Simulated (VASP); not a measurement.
Input of a VASP 6.6.1 run:

Contents of INCAR:

```
SYSTEM = C
PREC = Accurate
ENCUT = 520
EDIFF = 1E-6
ISMEAR = 0
SIGMA = 0.03
LREAL = .False.
LASPH = .True.
NELM = 120
ALGO = Normal
ISIF = 2
LWAVE = .False.
LCHARG = .False.
LDIPOL = .True.
IDIPOL = 3
DIPOL = 0.5 0.5 0.294
GGA = PS
IVDW = 12
NBANDS = 11
GGA_COMPAT = .False.
NELMDL = -8
```

Contents of KPOINTS:

```
Automatic mesh
0
Gamma
  18 18 1
  0 0 0
```

File POSCAR:

```
C
1.0
    2.4585560062      0.0000000000      0.0000000000
   -1.2292780031      2.1291719580      0.0000000000
    0.0000000000      0.0000000000     23.8000000000
C
2
Direct
    0.3333333333      0.6666666667      0.2941176471
    0.6666666667      0.3333333333      0.2941176471
```

Potentials or basis: VASP PAW PBE potentials, release 64 (C).

The run is started by

```console
$ cat potpaw_PBE.64/C/POTCAR > POTCAR
$ mpirun -np 1 vasp_std > vasp.out
```

(1) Estimate the dispersion energy per atom.

(2) Estimate the band gap on the k mesh.

Answers

(1) -0.049 eV.

(2) zero (filled and empty bands touch).

The PBEsol+D3(BJ) single point behind this (2 atoms in its input) took 90 s of wall time on one MPI rank of Intel Xeon 8481C. The host was shared with other jobs.
